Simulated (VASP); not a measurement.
Write the native input for VASP 6.6.1 that does the following.

```
Task                   : single point
Functional             : PBE
Potentials or basis    : VASP PAW PBE potentials, release 64 (Zr_sv, In_d, Se)
Cutoff                 : 500 eV
k mesh                 : 4 × 4 × 4
Occupations            : gaussian, width 0.15 eV
Spin                   : no spin polarisation
Dipole correction      : no
Further INCAR settings : ALGO = Normal; EDIFF = 1e-06; NBANDS = 30
```

The structure of ZrInSe3 lies in POSCAR:

```
ZrInSe3
1.0
   -2.4614586748      2.4614586748      6.8261282615
    2.4614586748     -2.4614586748      6.8261282615
    2.4614586748      2.4614586748     -6.8261282615
Zr In Se
1 1 3
Direct
    1.0849752572      1.0849752572      0.0000000000
    0.5908559927      0.5908559927      0.0000000000
    0.1772653401      0.6772653401      0.5000000000
    0.6772653401      0.1772653401      0.5000000000
    0.4114070898      0.4114070898      0.0000000000
```

The cell was generated, and may not be a known phase.

These files were run (other wordings do the same):

INCAR

```
  PREC = Accurate
  ENCUT = 500
  EDIFF = 1E-6
  ISMEAR = 0
  SIGMA = 0.15
  LREAL = False
  LASPH = True
  NELM = 120
  ALGO = Normal
  ISIF = 2
  LWAVE = False
  LCHARG = False
  GGA = PE
  NBANDS = 30
  GGA_COMPAT = False
```

KPOINTS

```
regular mesh
0
Gamma
  4 4 4
```

Potentials or basis: VASP PAW PBE potentials, release 64 (Zr_sv, In_d, Se).

The run is started by

```bash
$ cat potpaw_PBE.64/Zr_sv/POTCAR potpaw_PBE.64/In_d/POTCAR potpaw_PBE.64/Se/POTCAR > POTCAR
$ mpirun -np 1 vasp_std > vasp.out
```

Results of the run:

The pressure is 0.1 GPa. The largest force is 0.017 eV/Å and the band gap on the k mesh is zero (an odd number of electrons rules out a gap without spin polarisation).

Caveat: spin-orbit coupling is left out, which moves the levels of the heavy elements; an odd number of electrons without spin polarisation forces a metal; a magnetic or distorted state may lie lower.

Wall time 3.4 min on 1 thread of Intel(R) Xeon(R) Processor (Emerald Rapids), on a shared host, peak memory 0.45 GiB.
